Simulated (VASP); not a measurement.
Set up this calculation in VASP 6.6.1, as the native input.

```
Task                   : relaxation of cell and atoms
Functional             : PBEsol
Potentials or basis    : VASP PAW PBE potentials, release 64 (Ta_pv)
Cutoff                 : 500 eV
k mesh                 : 19 × 19 × 18
Occupations            : fermi-dirac, width 0.1 eV
Spin                   : no spin polarisation
Target pressure        : 440 GPa
Dipole correction      : no
Further INCAR settings : ALGO = Normal; EDIFF = 1e-07; IBRION = 2; EDIFFG = -0.005; NSW = 60; ISIF = 3
```

The structure of Ta lies in POSCAR:

```
Ta
1.0
    2.2652616064      0.0000000000      0.0000000000
   -1.1326308032      1.9617740974      0.0000000000
    0.0000000000      0.0000000000      2.1293459100
Ta
1
Direct
    0.0000000000      0.0000000000      0.0000000000
```

This isn't the form of Ta at room conditions, which is bcc.

These files were run (other wordings do the same):

INCAR

```
SYSTEM = Ta
  ALGO = Normal
  EDIFF = 1E-7
  EDIFFG = -0.005
  ENCUT = 500
  GGA = PS
  GGA_COMPAT = .False.
  IBRION = 2
  ISIF = 3
  ISMEAR = -1
  LASPH = .True.
  LCHARG = .False.
  LREAL = .False.
  LWAVE = .False.
  NELM = 120
  NELMIN = 4
  NSW = 60
  PREC = Accurate
  PSTRESS = 4400.0
  SIGMA = 0.1
```

KPOINTS

```
k-points
0
Gamma
  19 19 18
  0 0 0
```

Potentials or basis: VASP PAW PBE potentials, release 64 (Ta_pv).

The run is started by

```bash
$ cat potpaw_PBE.64/Ta_pv/POTCAR > POTCAR
$ mpirun -np 1 vasp_std > vasp.out
```

It gave:

The relaxed volume is 9.73 Å³/atom and the relaxed cell is a = 2.283 Å, b = 2.283 Å, c = 2.156 Å, α = 90.00°, β = 90.00°, γ = 120.00°. The space group after relaxing (to 0.1 Å) is P6/mmm (No. 191). The energy change on relaxing (the run minimises the enthalpy) is -784.5 meV/atom, the ionic steps are 9 and the pressure after relaxing is 440.0 GPa. The band gap on the k mesh is zero (an odd number of electrons rules out a gap without spin polarisation).

Caveat: the cell is relaxed towards a set pressure, so the run minimises the enthalpy, not the energy; the PAW data sets were made with another functional, which shifts forces and pressure a little; spin-orbit coupling is left out, which moves the levels of the heavy elements.

Run time: 2 min on 1 thread of Intel Xeon 8481C, with other jobs on the host, peak memory 0.17 GiB.
